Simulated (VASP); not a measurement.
Zn15SnO16 (a cell with a defect), 32 atoms in the cell. The cell holds a defect, 32 atoms: a = 6.560 Å, b = 6.560 Å, c = 10.588 Å, α = 90.00°, β = 90.00°, γ = 120.00°. 

```yaml
Program: VASP 6.6.1
Task: relaxation of the atoms
Functional: PBE
Potentials_or_basis: VASP PAW PBE potentials, release 64 (Zn, O, Sn_d)
Cutoff: 520 eV
k_mesh: 1 × 1 × 1, shifted
Occupations: fermi-dirac, width 0.01 eV
Spin: no spin polarisation
Dipole_correction: no
Charge: 2
Further_INCAR_settings: LREAL = Auto; ALGO = Normal; EDIFF = 1e-07; IBRION = 2; EDIFFG = -0.03; NSW = 100; NELECT = 288.0
```

Potentials or basis: VASP PAW PBE potentials, release 64 (Zn, O, Sn_d).

Command:

```sh
$ cat potpaw_PBE.64/Zn/POTCAR potpaw_PBE.64/O/POTCAR potpaw_PBE.64/Sn_d/POTCAR > POTCAR
$ mpirun -np 1 vasp_std > vasp.out
```

Hardware: 1 thread of Intel Xeon 8259CL, on a shared host.

Question: How long does it take, and how much memory?

Answer: Run time: 69 min on 1 thread of Intel Xeon 8259CL, with other jobs on the host, peak memory 0.56 GiB. Counts: scf iterations 177, k points 1, ion steps 15.
